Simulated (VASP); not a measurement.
# SbMo3 (P6_3/mmc) in VASP: further runs, part 2 of 2

VASP 6.6.1.

## (4) Relaxation of cell and atoms, PBE

This run uses another cell than the first one, of 16.87 Å³/atom.

INCAR

```
SYSTEM = SbMo3
PREC     = Accurate       ! precision mode
ENCUT    = 600            ! plane-wave cutoff, eV
EDIFF    = 1E-7           ! SCF threshold, eV
ISMEAR   = 0              ! smearing method
SIGMA    = 0.1            ! smearing width, eV
LREAL    = .False.        ! projectors in reciprocal space
LASPH    = .True.         ! aspherical terms in the spheres
NELM     = 60             ! most SCF steps
ALGO     = Fast           ! electronic algorithm
ISIF     = 3              ! what is computed and relaxed
LWAVE    = .False.        ! write WAVECAR
LCHARG   = .False.        ! write CHGCAR
GGA      = PE             ! functional
IBRION   = 2              ! ionic algorithm
NSW      = 90             ! ionic steps
EDIFFG   = -0.04          ! ionic threshold
```

KPOINTS

```
Automatic mesh
0
Gamma
  6 6 4
  0 0 0
```

POSCAR

```
SbMo3
1.0
    5.6715163287      0.0000000000      0.0000000000
   -2.8357581644      4.9116772187      0.0000000000
    0.0000000000      0.0000000000      4.8447034247
Sb Mo
2 6
Direct
    0.3333333333      0.6666666667      0.2500000000
    0.6666666667      0.3333333333      0.7500000000
    0.8375041188      0.6750082377      0.2500000000
    0.1624958812      0.8375041188      0.7500000000
    0.3249917623      0.1624958812      0.2500000000
    0.1624958812      0.3249917623      0.7500000000
    0.8375041188      0.1624958812      0.2500000000
    0.6750082377      0.8375041188      0.7500000000
```

Potentials or basis: VASP PAW PBE potentials, release 64 (Sb, Mo_sv).

Started as:

```
$ cat potpaw_PBE.64/Sb/POTCAR potpaw_PBE.64/Mo_sv/POTCAR > POTCAR
$ mpirun -np 1 vasp_std > vasp.out
```

OUTCAR:

```text
SYSTEM = SbMo3
   PREC = Accurate
   ENCUT = 600
   EDIFF = 1E-7
   ISMEAR = 0
   LREAL = .False.
   LASPH = .True.
   NELM = 60
   ISIF = 3
   GGA = PE
   IBRION = 2
   NSW = 90
   EDIFFG = -0.04

 ion  position               nearest neighbor table
   1  0.333  0.667  0.250-   3 2.84   3 2.84   7 2.84   7 2.84   5 2.84   5 2.84   4 2.95   4 2.95
                             8 2.95   8 2.95   6 2.95   6 2.95
   2  0.667  0.333  0.750-   6 2.84   6 2.84   4 2.84   4 2.84   8 2.84   8 2.84   7 2.95   7 2.95
                             5 2.95   5 2.95   3 2.95   3 2.95
   3  0.838  0.675  0.250-   5 2.76   7 2.76   1 2.84   1 2.84   8 2.90   8 2.90   4 2.90   4 2.90
                             5 2.91   7 2.91   2 2.95   2 2.95
   4  0.162  0.838  0.750-   8 2.76   6 2.76   2 2.84   2 2.84   3 2.90   3 2.90   5 2.90   5 2.90
                             8 2.91   6 2.91   1 2.95   1 2.95
   5  0.325  0.162  0.250-   7 2.76   3 2.76   1 2.84   1 2.84   6 2.90   6 2.90   4 2.90   4 2.90
                             7 2.91   3 2.91   2 2.95   2 2.95
   6  0.162  0.325  0.750-   8 2.76   4 2.76   2 2.84   2 2.84   5 2.90   5 2.90   7 2.90   7 2.90
                             8 2.91   4 2.91   1 2.95   1 2.95
   7  0.838  0.162  0.250-   5 2.76   3 2.76   1 2.84   1 2.84   6 2.90   6 2.90   8 2.90   8 2.90
[... 211 lines left out ...]
  external PRESSURE =       1.2681596 kB  Pullay stress =       0.0000000 kB
[... 113 lines left out ...]
--------------------------------------- Ionic step        4  -------------------------------------------

 number of electron      93.9999990 magnetization

 Free energy of the ion-electron system (eV)
  ---------------------------------------------------
  ext. energy  EPLUGINS =         0.00000000
  ---------------------------------------------------
  free energy    TOTEN  =       -71.88154647 eV

  energy without entropy =      -71.85025490  energy(sigma->0) =      -71.86590069

 E-fermi :  12.7275     XC(G=0): -12.7968

 val. band max:       12.7234802747   @ k =   0.1667   0.1667   0.2500
 cond. band min:      12.7992696489   @ k =   0.3333   0.1667   0.0000
 fundamental gap:      0.0757893742
 Fermi energy:        12.7274698766

 k-point     1 :       0.0000    0.0000    0.0000
  band No.  band energies     occupation
      1     -48.4395      2.00000
      2     -48.3319      2.00000
      3     -48.2956      2.00000
      4     -48.2956      2.00000
      5     -48.2439      2.00000
      6     -48.2439      2.00000
[... 1263 lines left out ...]
  FREE ENERGIE OF THE ION-ELECTRON SYSTEM (eV)
  ---------------------------------------------------
  free  energy   TOTEN  =       -71.8815464682 eV

  energy  without entropy=      -71.8502549039  energy(sigma->0) =      -71.86590069

 reached required accuracy - stopping structural energy minimisation
```

OSZICAR:

```text
N       E                     dE             d eps       ncg     rms          rms(c)
DAV:   1     0.125166479049E+04    0.12517E+04   -0.59362E+04  2416   0.188E+03
DAV:   2    -0.185667338980E+02   -0.12702E+04   -0.12420E+04  2568   0.544E+02
DAV:   3    -0.734986137506E+02   -0.54932E+02   -0.52554E+02  3096   0.104E+02
[... 52 lines left out ...]
RMM:   8    -0.718815446094E+02   -0.31648E-05   -0.36953E-05  2704   0.219E-02    0.523E-03
RMM:   9    -0.718815460842E+02   -0.14748E-05   -0.14264E-05  2631   0.126E-02    0.267E-03
RMM:  10    -0.718815468608E+02   -0.77666E-06   -0.65369E-06  2634   0.656E-03    0.446E-03
RMM:  11    -0.718815472128E+02   -0.35201E-06   -0.12551E-06  1975   0.330E-03    0.617E-03
RMM:  12    -0.718815464562E+02    0.75669E-06   -0.26648E-06  2675   0.486E-03    0.132E-03
RMM:  13    -0.718815464682E+02   -0.11996E-07   -0.41960E-07  1528   0.160E-03
   4 F= -.71881546E+02 E0= -.71865901E+02  d E =-.856545E-03
```

CONTCAR:

```text
SbMo3
   1.00000000000000
     5.6546859900823394    0.0000000000001711   -0.0000000000000000
    -2.8273429950908731    4.8971017179021263    0.0000000000000000
    -0.0000000000000000   -0.0000000000000000    4.8688036784344249
  Sb              Mo
     2     6
Direct
     0.3333333332999970    0.6666666667000030    0.2500000000000000
     0.6666666667000030    0.3333333332999970    0.7500000000000000
     0.8364148630309596    0.6728297261619208    0.2500000000000000
     0.1635851369690404    0.8364148630309596    0.7500000000000000
     0.3271702738380791    0.1635851369690405    0.2500000000000000
     0.1635851369690405    0.3271702738380792    0.7500000000000000
     0.8364148630309596    0.1635851369690405    0.2500000000000000
     0.6728297261619208    0.8364148630309596    0.7500000000000000

  0.00000000E+00  0.00000000E+00  0.00000000E+00
  0.00000000E+00  0.00000000E+00  0.00000000E+00
  0.00000000E+00  0.00000000E+00  0.00000000E+00
  0.00000000E+00  0.00000000E+00  0.00000000E+00
  0.00000000E+00  0.00000000E+00  0.00000000E+00
  0.00000000E+00  0.00000000E+00  0.00000000E+00
  0.00000000E+00  0.00000000E+00  0.00000000E+00
  0.00000000E+00  0.00000000E+00  0.00000000E+00
```

It took 7.7 min on 1 thread of Intel Xeon 6975P-C (Granite Rapids), shared host; peak memory 0.4 GiB.

Results:

```
Free energy                           : -71.8815 eV
Relaxed volume                        : 16.85 Å³/atom
Relaxed cell                          : a = 5.655 Å, b = 5.655 Å, c = 4.869 Å, α = 90.00°, β = 90.00°, γ = 120.00°
Space group after relaxing (to 0.1 Å) : P6_3/mmc (No. 194)
Energy gained by relaxing             : 0.5 meV/atom
Ionic steps                           : 4
Pressure after relaxing               : 0.2 GPa
Band gap on the k mesh                : zero (bands 47 and 48 overlap by 0.82 eV)
```

Forces on the atoms (eV/Å):
```
Sb   0.000  0.000  0.000
Sb   0.000  0.000  0.000
Mo   0.000 -0.003  0.000
Mo   0.002 -0.001  0.000
Mo   0.002  0.001  0.000
Mo   0.000  0.003  0.000
Mo  -0.002  0.001  0.000
Mo  -0.002 -0.001  0.000
```

Step by step:
```tsv
step	energy change (eV)	largest force (eV/Å)	pressure (GPa)	volume (Å³)
1	0.0000	0.1014	0.13	134.96
2	-0.0031	0.0493	-0.35	135.22
3	-0.0035	0.0231	-0.59	135.35
4	-0.0044	0.0025	0.21	134.82
```

Final structure:
```
Sb Mo
1.0
     5.65469    0.00000    0.00000
    -2.82734    4.89710    0.00000
     0.00000    0.00000    4.86880
Sb Mo
2 6
Direct
  0.33333 0.66667 0.25000
  0.66667 0.33333 0.75000
  0.83641 0.67283 0.25000
  0.16359 0.83641 0.75000
  0.32717 0.16359 0.25000
  0.16359 0.32717 0.75000
  0.83641 0.16359 0.25000
  0.67283 0.83641 0.75000
```

Levels at points of the mesh, in eV from the Fermi level:
| k point | band 45 | band 46 | band 47 | band 48 | band 49 | band 50 |
| --- | --- | --- | --- | --- | --- | --- |
| (0.00, 0.00, 0.00) | -1.20 | 0.33 | 0.33 | 0.65 | 0.65 | 0.76 |
| (0.50, 0.00, 0.00) | -0.71 | -0.71 | -0.64 | -0.26 | 0.40 | 0.53 |
| (0.00, 0.00, 0.50) | 0.17 | 0.17 | 0.17 | 0.17 | 0.44 | 0.44 |
| (0.50, 0.00, 0.50) | -0.49 | -0.49 | -0.12 | -0.12 | 0.23 | 0.23 |

Caveat: spin-orbit coupling is left out, which moves the levels of the heavy elements.

## (5) Summary

```csv
task,cell,k mesh,cutoff (eV),gap on the mesh (eV),pressure (GPa),relaxed volume (Å³/atom),largest force (eV/Å)
single point,"a = 5.946, b = 5.946, c = 4.773 Å, angles 90.0, 90.0, 120.0°, 8 atoms, atomic positions A",6 × 6 × 4,520,none,-14.1,-,0.64
relaxation of cell and atoms,"relaxed from a = 5.946, b = 5.946, c = 4.773 Å, angles 90.0, 90.0, 120.0°, 8 atoms, atomic positions A",3 × 3 × 4,600,none,0.0,16.88,0.03
relaxation of cell and atoms,"relaxed from a = 5.672, b = 5.672, c = 4.845 Å, angles 90.0, 90.0, 120.0°, 8 atoms, atomic positions B",6 × 6 × 4,600,none,0.2,16.85,-
```

Alike in all rows: level PBE; potentials or basis VASP PAW PBE potentials, release 64 (Sb, Mo_sv); no spin polarisation; smearing gaussian 0.1 eV.

Caveats: some runs use coarse meshes; spin-orbit coupling is left out, which moves the levels of the heavy elements; the stress differs along the axes, from -18 to -7 GPa (at least some runs).

Absolute energies hang on the potentials; compare differences alone.

The gap in the log of VASP goes by the Fermi energy; the results here count the filled bands.